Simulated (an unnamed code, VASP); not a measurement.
**Ti3Al: VASP beside the unnamed code**

```
Ti Al
1.0
     5.62572    0.00000    0.00000
    -2.81286    4.87202    0.00000
     0.00000    0.00000    4.56546
Ti Al
6 2
Direct
  0.83055 0.66109 0.25000
  0.16945 0.83055 0.75000
  0.33891 0.16945 0.25000
  0.16945 0.33891 0.75000
  0.83055 0.16945 0.25000
  0.66109 0.83055 0.75000
  0.33333 0.66667 0.25000
  0.66667 0.33333 0.75000
```

Alike in both runs: functional LDA; k mesh 6 × 6 × 6; occupations fermi-dirac, width 0.15 eV; no spin polarisation.

The unnamed code relaxed the structure, and its values are those at the end. VASP's run is a single point on that final structure, the one shown.

|  | VASP | unnamed code |
| --- | --- | --- |
| version | VASP 6.6.1 | unnamed code |
| potentials or method | VASP PAW LDA potentials, release 64 (Ti_sv, Al), cutoff 520 eV | scalar-relativistic, plane waves, PAW |
| valence electrons in the cell | 78 | 78 |

```csv
,VASP,unnamed code,unnamed code less VASP
gap on the k mesh at the Fermi level (eV),none,none,-
pressure (GPa),0.1,0.0,-0.09
rms of the force components (eV/Å),0.004,0.000,-0.0035
```

LDA's correlation is that of Perdew and Zunger in VASP and of Perdew and Wang (1992) in the unnamed code. A gap of «none» marks a metal or a gap that the smearing closes.

How long it took:

- unnamed code: 9.5 s of wall time on 4 threads of an Intel Xeon 6975P-C (Granite Rapids), started by `dft run input.yaml --threads 4 --pin off --max-ram 10240MiB --backend cpu --events-out ev --progress --plain --runs-dir out`.

Each time is that of a single run on a host shared with other jobs, which can slow it. The unnamed code's time covers its whole relaxation, of 5 steps. The unnamed code was a development build.
